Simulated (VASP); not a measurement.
Write the native input for VASP 6.6.1 that does the following.

| Property | Result |
| --- | --- |
| Task | single point |
| Functional | PBEsol |
| Potentials or basis | VASP PAW PBE potentials, release 64 (Co, W_sv) |
| Cutoff | 520 eV |
| k mesh | 12 × 12 × 12 |
| Occupations | gaussian, width 0.15 eV |
| Spin | no spin polarisation |
| Dipole correction | no |
| Further INCAR settings | ALGO = Fast; EDIFF = 1e-06; NBANDS = 34 |

The structure of CoW3 lies in POSCAR:

```
CoW3
1.0
    3.8582449849      0.0000000000      0.0000000000
    0.0000000000      3.6267502858      0.0000000000
    0.0000000000      0.0000000000      3.8582449849
Co W
1 3
Direct
    0.0000000000      0.0000000000      0.0000000000
    0.0000000000      0.5000000000      0.5000000000
    0.5000000000      0.0000000000      0.5000000000
    0.5000000000      0.5000000000      0.0000000000
```

This cell differs from its parent crystal: strain -0.0600 x Voigt [0, 1, 0, 0, 0, 0].

The input as run:

INCAR

```
SYSTEM = CoW3
ALGO     = Fast           ! electronic algorithm
EDIFF    = 1E-6           ! SCF threshold, eV
ENCUT    = 520            ! plane-wave cutoff, eV
GGA      = PS             ! functional
ISIF     = 2              ! what is computed and relaxed
ISMEAR   = 0              ! smearing method
LASPH    = .True.         ! aspherical terms in the spheres
LCHARG   = .True.         ! write CHGCAR
LELF     = .True.         ! ELF
LREAL    = .False.        ! projectors in reciprocal space
LVHAR    = .True.       
LWAVE    = .False.        ! write WAVECAR
NBANDS   = 34             ! bands
NELM     = 60             ! most SCF steps
PREC     = Accurate       ! precision mode
SIGMA    = 0.15           ! smearing width, eV
```

KPOINTS

```
k-points
0
Gamma
  12 12 12
  0 0 0
```

Potentials or basis: VASP PAW PBE potentials, release 64 (Co, W_sv).

Run with:

```bash
$ cat potpaw_PBE.64/Co/POTCAR potpaw_PBE.64/W_sv/POTCAR > POTCAR
$ mpirun -np 1 vasp_std > vasp.out
```

Results of the run:

```
Pressure               : 22.0 GPa
Band gap on the k mesh : zero (an odd number of electrons rules out a gap without spin polarisation)
```

Caveat: the cell differs from its parent crystal (strain -0.0600 x Voigt [0, 1, 0, 0, 0, 0]); the cell stands under pressure; the PAW data sets were made with another functional, which shifts forces and pressure a little; spin-orbit coupling is left out, which moves the levels of the heavy elements; the run has no spin polarisation.

Run time: 11 min on 1 thread of Intel Xeon 8259CL, on a shared host, peak memory 0.39 GiB.
